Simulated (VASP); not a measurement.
A run of VASP 6.6.1 is set up as follows.

Contents of INCAR:

```
PREC = Accurate ; ENCUT = 520
EDIFF = 1E-6 ; ISMEAR = 0
SIGMA = 0.15 ; LREAL = F
LASPH = T ; NELM = 60
ALGO = Normal ; ISIF = 2
LWAVE = F ; LCHARG = T
GGA = PE ; LELF = T
LVHAR = T ; NBANDS = 16
```

KPOINTS

```
Automatic mesh
0
Gamma
  14 14 14
```

POSCAR

```
HgTe
1.0
    0.1675657099      3.3094227696      3.3094227696
    3.3094227696      0.1675657099      3.3094227696
    3.3094227696      3.3094227696      0.1675657099
Hg Te
1 1
Direct
    0.0000000000      0.0000000000      0.0000000000
    0.7500000000      0.7500000000      0.7500000000
```

Potentials or basis: VASP PAW PBE potentials, release 64 (Hg, Te).

The run is started by

```sh
$ cat potpaw_PBE.64/Hg/POTCAR potpaw_PBE.64/Te/POTCAR > POTCAR
$ mpirun -np 1 vasp_std > vasp.out
```

Question: What does it give for the largest force?

Answer: 0.468 eV/Å.

Question: Estimate the pressure.

Answer: 4.7 GPa.

Forces on the atoms (eV/Å):
```
Hg  -0.270 -0.270 -0.270
Te   0.270  0.270  0.270
```

Caveat: the cell stands under pressure.

Time and hardware: the PBE single point behind this (2 atoms in its input) took 7.6 min on one MPI rank of Intel Xeon 8259CL. The host was shared with other jobs.
